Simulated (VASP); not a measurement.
Wanted: the native input for a VASP 6.6.1 run.

- Task: single point
- Functional: LDA
- Potentials or basis: VASP PAW LDA potentials, release 64 (Sn_d, In_d, Sc_sv)
- Cutoff: 500 eV
- k mesh: 5 × 5 × 5
- Occupations: gaussian, width 0.05 eV
- Spin: no spin polarisation
- Dipole correction: no
- Further INCAR settings: ALGO = Normal; EDIFF = 1e-06; NBANDS = 38

The structure of Sc3InSn lies in POSCAR:

```
Sc3InSn
1.0
    5.1114662646      0.0000000000      0.0000000000
    0.0000000000      5.1114662646      0.0000000000
    0.0000000000      0.0000000000      5.1114662646
Sn In Sc
1 1 3
Direct
    0.0000000000      0.0000000000      0.0000000000
    0.5000000000      0.5000000000      0.5000000000
    0.5000000000      0.5000000000      0.0000000000
    0.0000000000      0.5000000000      0.5000000000
    0.5000000000      0.0000000000      0.5000000000
```

The input as run:

INCAR

```
PREC = Accurate ; ENCUT = 500
EDIFF = 1E-6 ; ISMEAR = 0
SIGMA = 0.05 ; LREAL = F
LASPH = T ; NELM = 120
ALGO = Normal ; ISIF = 2
LWAVE = F ; LCHARG = F
GGA = CA ; NBANDS = 38
GGA_COMPAT = F
```

KPOINTS

```
Automatic mesh
0
Gamma
  5 5 5
```

Potentials or basis: VASP PAW LDA potentials, release 64 (Sn_d, In_d, Sc_sv).

Run with:

```console
$ cat potpaw_LDA.64/Sn_d/POTCAR potpaw_LDA.64/In_d/POTCAR potpaw_LDA.64/Sc_sv/POTCAR > POTCAR
$ mpirun -np 1 vasp_std > vasp.out
```

Results of the run:

| Quantity | Value |
| --- | --- |
| Pressure | 1.3 GPa |
| Band gap on the k mesh | zero (bands 30 and 31 overlap by 0.03 eV) |

Caveat: spin-orbit coupling is left out, which moves the levels of the heavy elements.

Run time: 100 s on 1 thread of Intel Xeon 8481C, on a shared host, peak memory 0.22 GiB.
